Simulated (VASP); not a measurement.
# AcTe (Fm-3m) in VASP: single point with PBE

Aim: the single point of AcTe with PBE.

All numbers are computed with VASP 6.6.1; they aren't measurements. Logs are shortened: lines on timing, memory, paths and dates and some standing lists are left out, and cuts for length are marked.

### Step 1. The cell of the first run

Symmetry: Fm-3m, No. 225, cubic system. Conventional cell: a = 6.694 Å, b = 6.694 Å, c = 6.694 Å, α = 90.00°, β = 90.00°, γ = 90.00°. Within 4.4 Å of Ac (site symmetry m-3m) lie 6 Te at 3.35 Å. Te (site symmetry m-3m) has 6 Ac at 3.35 Å within 4.4 Å.

### Step 2. Single point, PBE

File POSCAR:

```
AcTe
1.0
    0.0000000000      3.3467743597      3.3467743597
    3.3467743597      0.0000000000      3.3467743597
    3.3467743597      3.3467743597      0.0000000000
Ac Te
1 1
Direct
    0.5000000000      0.5000000000      0.5000000000
    0.0000000000      0.0000000000      0.0000000000
```

File INCAR.step1:

```
PREC = Accurate
ENCUT = 520
EDIFF = 1E-7
ISMEAR = 0
SIGMA = 0.05
LREAL = False
LASPH = True
NELM = 100
ALGO = Normal
ISIF = 2
LWAVE = False
LCHARG = True
LMAXMIX = 6
GGA = PE
NBANDS = 16
```

File KPOINTS.step1:

```
Automatic mesh
0
Gamma
  10 10 10
```

File INCAR.step2:

```
PREC = Accurate
ENCUT = 520
EDIFF = 1E-7
ISMEAR = -5
SIGMA = 0.05
LREAL = False
LASPH = True
NELM = 100
ALGO = Normal
ISIF = 2
LWAVE = False
LCHARG = False
LMAXMIX = 6
GGA = PE
LORBIT = 11
NBANDS = 16
NEDOS = 1001
ICHARG = 11
```

File KPOINTS.step2:

```
Automatic mesh
0
Gamma
  15 15 15
```

Potentials or basis: VASP PAW PBE potentials, release 64 (Ac, Te).

Launch:

```
> cat potpaw_PBE.64/Ac/POTCAR potpaw_PBE.64/Te/POTCAR > POTCAR
> cp INCAR.step1 INCAR
> cp KPOINTS.step1 KPOINTS
> mpirun -np 1 vasp_std > vasp.out
> cp INCAR.step2 INCAR
> cp KPOINTS.step2 KPOINTS
> mpirun -np 1 vasp_std > vasp.out
```

OUTCAR:

```text
PREC = Accurate
   ENCUT = 520
   EDIFF = 1E-7
   ISMEAR = -5
   LREAL = False
   LASPH = True
   NELM = 100
   ISIF = 2
   GGA = PE
   LORBIT = 11
   ICHARG = 11

 ion  position               nearest neighbor table
   1  0.500  0.500  0.500-   2 3.35   2 3.35   2 3.35   2 3.35   2 3.35   2 3.35
   2  0.000  0.000  0.000-   1 3.35   1 3.35   1 3.35   1 3.35   1 3.35   1 3.35

  LATTYP: Found a face centered cubic cell.
 ALAT       =     6.6935487194

  Lattice vectors:

 A1 = (   0.0000000000,   3.3467743597,   3.3467743597)
 A2 = (   3.3467743597,   0.0000000000,   3.3467743597)
 A3 = (   3.3467743597,   3.3467743597,   0.0000000000)

Analysis of symmetry for initial positions (statically):
=====================================================================
 Subroutine PRICEL returns:
 Original cell was already a primitive cell.

 Routine SETGRP: Setting up the symmetry group for a
 face centered cubic supercell.

 Subroutine GETGRP returns: Found 48 space group operations
 (whereof 48 operations were pure point group operations)
 out of a pool of 48 trial point group operations.

The static configuration has the point symmetry O_h .

Analysis of symmetry for dynamics (positions and initial velocities):
=====================================================================
 Subroutine PRICEL returns:
 Original cell was already a primitive cell.

 Routine SETGRP: Setting up the symmetry group for a
 face centered cubic supercell.

 Subroutine GETGRP returns: Found 48 space group operations
 (whereof 48 operations were pure point group operations)
 out of a pool of 48 trial point group operations.

The dynamic configuration has the point symmetry O_h .

 Subroutine INISYM returns: Found 48 space group operations
 (whereof 48 operations are pure point group operations),
 and found     1 'primitive' translations

----------------------------------------------------------------------------------------

                                     Primitive cell

  volume of cell :      74.9738

  direct lattice vectors                    reciprocal lattice vectors
     0.000000000  3.346774360  3.346774360    -0.149397583  0.149397583  0.149397583
     3.346774360  0.000000000  3.346774360     0.149397583 -0.149397583  0.149397583
     3.346774360  3.346774360  0.000000000     0.149397583  0.149397583 -0.149397583

  length of vectors
     4.733053690  4.733053690  4.733053690     0.258764204  0.258764204  0.258764204

  position of ions in fractional coordinates (direct lattice)
     0.500000000  0.500000000  0.500000000
     0.000000000  0.000000000  0.000000000

  ion indices of the primitive-cell ions
   primitive index   ion index
                 1           1
                 2           2

----------------------------------------------------------------------------------------

 KPOINTS: Automatic mesh

Automatic generation of k-mesh.
 Grid dimensions read from file:
 generate k-points for:   15   15   15

 Generating k-lattice:

  Cartesian coordinates                     Fractional coordinates (reciprocal lattice)
    -0.009959839  0.009959839  0.009959839     0.066666667  0.000000000  0.000000000
     0.009959839 -0.009959839  0.009959839     0.000000000  0.066666667  0.000000000
     0.009959839  0.009959839 -0.009959839     0.000000000  0.000000000  0.066666667

  Length of vectors
     0.017250947  0.017250947  0.017250947

  Shift w.r.t. Gamma in fractional coordinates (k-lattice)
     0.000000000  0.000000000  0.000000000

 TETIRR: Found    484 inequivalent tetrahedra from    20250

 Subroutine IBZKPT returns following result:
 ===========================================

 Found    120 irreducible k-points:

 Following reciprocal coordinates:
            Coordinates               Weight
  0.000000  0.000000  0.000000      1.000000
  0.066667  0.000000  0.000000      8.000000
  0.133333  0.000000  0.000000      8.000000
  0.200000  0.000000  0.000000      8.000000
  0.266667  0.000000  0.000000      8.000000
  0.333333  0.000000  0.000000      8.000000
[... 16 lines left out ...]
  0.133333  0.133333  0.000000      6.000000
  0.200000  0.133333  0.000000     24.000000
 [... further k-points ...]
   k-points           NKPTS =    120   k-points in BZ     NKDIM =    120   number of bands    NBANDS=     16
   number of dos      NEDOS =   1001   number of ions     NIONS =      2
   total plane-waves  NPLWV =  46656
   dimension x,y,z NGX =    36 NGY =   36 NGZ =   36
   dimension x,y,z NGXF=    72 NGYF=   72 NGZF=   72
   ions per type =               1   1
   NGX,Y,Z   is equivalent  to a cutoff of  12.64, 12.64, 12.64 a.u.
   NGXF,Y,Z  is equivalent  to a cutoff of  25.29, 25.29, 25.29 a.u.
 SYSTEM =  unknown system
   PREC   = accura    normal or accurate (medium, high low for compatibility)
   ISTART =      0    job   : 0-new  1-cont  2-samecut
   ICHARG =     11    charge: 1-file 2-atom 10-const
   ISPIN  =      1    spin polarized calculation?
   LNONCOLLINEAR =      F non collinear calculations
   LSORBIT =      F    spin-orbit coupling
   LASPH  =      T    aspherical Exc in radial PAW
   ENCUT  =  520.0 eV  38.22 Ry    6.18 a.u.   8.80  8.80  8.80*2*pi/ulx,y,z
   NELM   =    100;   NELMIN=  2; NELMDL=  0     # of ELM steps
   EDIFF  = 0.1E-06   stopping-criterion for ELM
   LREAL  =      F    real-space projection
   EDIFFG = 0.1E-05   stopping-criterion for IOM
   NSW    =      0    number of steps for IOM
   IBRION =     -1    ionic relax: 0-MD 1-quasi-New 2-CG
   NFREE  =      0    steps in history (QN), initial steepest desc. (CG)
   ISIF   =      2    stress and relaxation
   ISYM   =      2    0-nonsym 1-usesym 2-fastsym
   POTIM  = 0.5000    time-step for ionic-motion
   TEBEG  =    0.0;   TEEND  =   0.0 temperature during run
   PSTRESS=    0.0 pullay stress
   NELECT =      17.0000    total number of electrons
   NUPDOWN=      -1.0000    fix difference up-down
   EMIN   =  10.00;   EMAX   =-10.00  energy-range for DOS
   EFERMI =   0.00;   METHOD = LEGACY
   ISMEAR =    -5;   SIGMA  =   0.05  broadening in eV -4-tet -1-fermi 0-gaus
   EFERMI_NEDOS =   21; number of points for ismear=-14 and -15
   IALGO  =     38    algorithm
   IMIX   =      4    mixing-type and parameters
     AMIX     =   0.40;   BMIX     =  1.00
     AMIX_MAG =   1.60;   BMIX_MAG =  1.00
  volume/ion in A,a.u.               =      37.49       252.97
  Fermi-wavevector in a.u.,A,eV,Ry     =   0.998285  1.886486 13.559208  0.996574
  Thomas-Fermi vector in A             =   2.130499
   LORBIT       =     11    0 simple, 1 ext, 2 COOP (PROOUT), +10 PAW based schemes
   GGA     = PE    functional components
   LHFCALC =     F    Hartree Fock is set to
   AEXX    =    0.0000 exact exchange contribution
   IVDW    =     0    specifies the selected vdW correction
   LEPSILON=     F    determine dielectric tensor
   LRPA    =     F    only Hartree local field effects (RPA)
 non-spin polarized calculation
 Fermi weights with tetrahedron method with Bloechl corrections
  energy-cutoff  :      520.00
  volume of cell :       74.97
 maximum number of plane-waves:      2043

 number of electron      16.9999999 magnetization

 Free energy of the ion-electron system (eV)
  ---------------------------------------------------
  ext. energy  EPLUGINS =         0.00000000
  ---------------------------------------------------
  free energy    TOTEN  =       -10.18125331 eV

  energy without entropy =      -10.18125331  energy(sigma->0) =      -10.18125331

 E-fermi :   7.3415     XC(G=0):  -9.3976

 val. band max:        7.3568695100   @ k =   0.0667   0.0000   0.0000
 cond. band min:       7.3532249787   @ k =  -0.3333   0.4000   0.1333
 fundamental gap:     -0.0036445313
 Fermi energy:         7.3414622244

 k-point     1 :       0.0000    0.0000    0.0000
  band No.  band energies     occupation
      1     -28.9386      2.00000
      2      -8.6149      2.00000
      3      -8.6149      2.00000
      4      -8.6149      2.00000
      5      -5.0966      2.00000
      6       4.6780      2.00000
[... 8 lines left out ...]
     15       9.8270      0.00000
     16      12.0211      0.00000

 k-point     2 :       0.0667    0.0000    0.0000
  band No.  band energies     occupation
      1     -28.9381      2.00000
      2      -8.6451      2.00000
      3      -8.6157      2.00000
      4      -8.6157      2.00000
      5      -5.0450      2.00000
      6       4.4540      2.00000
[... 8 lines left out ...]
     15       9.9554      0.00000
     16      12.0059      0.00000

 k-point     3 :       0.1333    0.0000    0.0000
  band No.  band energies     occupation
      1     -28.9368      2.00000
      2      -8.7267      2.00000
      3      -8.6178      2.00000
      4      -8.6178      2.00000
      5      -4.9014      2.00000
      6       3.9512      2.00000
[... 8 lines left out ...]
     15      10.2914      0.00000
     16      11.9495      0.00000

 k-point     4 :       0.2000    0.0000    0.0000
  band No.  band energies     occupation
      1     -28.9349      2.00000
      2      -8.8384      2.00000
      3      -8.6209      2.00000
      4      -8.6209      2.00000
      5      -4.6944      2.00000
      6       3.3817      2.00000
[... 8 lines left out ...]
     15      10.7245      0.00000
     16      11.8312      0.00000

 k-point     5 :       0.2667    0.0000    0.0000
  band No.  band energies     occupation
      1     -28.9327      2.00000
      2      -8.9564      2.00000
      3      -8.6245      2.00000
      4      -8.6245      2.00000
      5      -4.4601      2.00000
      6       2.8476      2.00000
[... 8 lines left out ...]
     15      11.1288      0.00000
     16      11.6228      0.00000

 k-point     6 :       0.3333    0.0000    0.0000
  band No.  band energies     occupation
      1     -28.9306      2.00000
      2      -9.0609      2.00000
      3      -8.6279      2.00000
      4      -8.6279      2.00000
      5      -4.2361      2.00000
      6       2.4013      2.00000
[... 8 lines left out ...]
     15      11.3104      0.00000
     16      11.3111      0.00000
[... 267 lines left out ...]
 k-point    21 :      -0.1333    0.0667    0.0000
  band No.  band energies     occupation
      1     -28.9359      2.00000
      2      -8.7723      2.00000
      3      -8.6359      2.00000
      4      -8.6121      2.00000
      5      -4.8058      2.00000
      6       3.6169      2.00000
[... 8 lines left out ...]
     15      10.5017      0.00000
     16      11.8500      0.00000

 k-point    22 :      -0.0667    0.0667    0.0000
  band No.  band energies     occupation
      1     -28.9374      2.00000
      2      -8.6866      2.00000
      3      -8.6263      2.00000
      4      -8.6127      2.00000
      5      -4.9647      2.00000
      6       4.1075      2.00000
[... 8 lines left out ...]
     15      10.1469      0.00000
     16      11.9645      0.00000

 k-point    23 :       0.1333    0.1333    0.0000
  band No.  band energies     occupation
      1     -28.9362      2.00000
      2      -8.7205      2.00000
      3      -8.6364      2.00000
      4      -8.6364      2.00000
      5      -4.8654      2.00000
      6       3.5628      2.00000
[... 8 lines left out ...]
     15      10.3859      0.00000
     16      11.9360      0.00000

 k-point    24 :       0.2000    0.1333    0.0000
  band No.  band energies     occupation
      1     -28.9348      2.00000
      2      -8.7877      2.00000
      3      -8.6461      2.00000
      4      -8.6404      2.00000
      5      -4.7432      2.00000
      6       3.2312      2.00000
[... 8 lines left out ...]
     15      10.6736      0.00000
     16      11.8153      0.00000

 [... further k-points ...]
[... 5 lines left out ...]
  --------------------------------------------------------------------------------------
  -------------------------------------------------------------------------------------
  Total       -0.0247860     -0.0247860     -0.0247860     -0.0000000     -0.0000000      0.0000000
  in kB       -0.5296720     -0.5296720     -0.5296720     -0.0000000     -0.0000000      0.0000000
  external PRESSURE =      -0.5296720 kB  Pullay stress =       0.0000000 kB

 VOLUME and BASIS-vectors are now :
 -----------------------------------------------------------------------------
  energy-cutoff  :      520.00
  volume of cell :       74.97
      direct lattice vectors                 reciprocal lattice vectors
     0.000000000  3.346774360  3.346774360    -0.149397583  0.149397583  0.149397583
     3.346774360  0.000000000  3.346774360     0.149397583 -0.149397583  0.149397583
     3.346774360  3.346774360  0.000000000     0.149397583  0.149397583 -0.149397583

 POSITION                                       TOTAL-FORCE (eV/Angst)
 -----------------------------------------------------------------------------------
      3.34677      3.34677      3.34677         0.000000      0.000000     -0.000000
      0.00000      0.00000      0.00000         0.000000     -0.000000      0.000000
 -----------------------------------------------------------------------------------
    total drift:                                0.000000      0.000000      0.000000

  FREE ENERGIE OF THE ION-ELECTRON SYSTEM (eV)
  ---------------------------------------------------
  free  energy   TOTEN  =       -10.1812533073 eV

  energy  without entropy=      -10.1812533073  energy(sigma->0) =      -10.18125331

 total charge

# of ion       s       p       d       f       tot
--------------------------------------------------
    1        2.044   5.552   0.574   0.085   8.255
    2        1.339   2.111   0.034   0.000   3.484
--------------------------------------------------
tot          3.383   7.662   0.608   0.085  11.739
```

It took 1.9 min on 1 thread of Intel Xeon Platinum 8488C (Sapphire Rapids), shared host; peak memory 0.33 GiB.

Results:

* Valence electrons inside the program's atomic spheres: Ac 8.26; Te 3.48

Levels at points of the mesh, in eV from the Fermi level:
```
           k point  band 4  band 5  band 6  band 7  band 8  band 9  band 10  band 11  band 12  band 13
(0.00, 0.00, 0.00)  -15.96  -12.44   -2.66   -2.66   -2.66    0.02     0.02     0.02     0.27     0.80
```

Caveat: spin-orbit coupling is left out, which moves the levels of the heavy elements; an odd number of electrons without spin polarisation forces a metal; a magnetic or distorted state may lie lower.
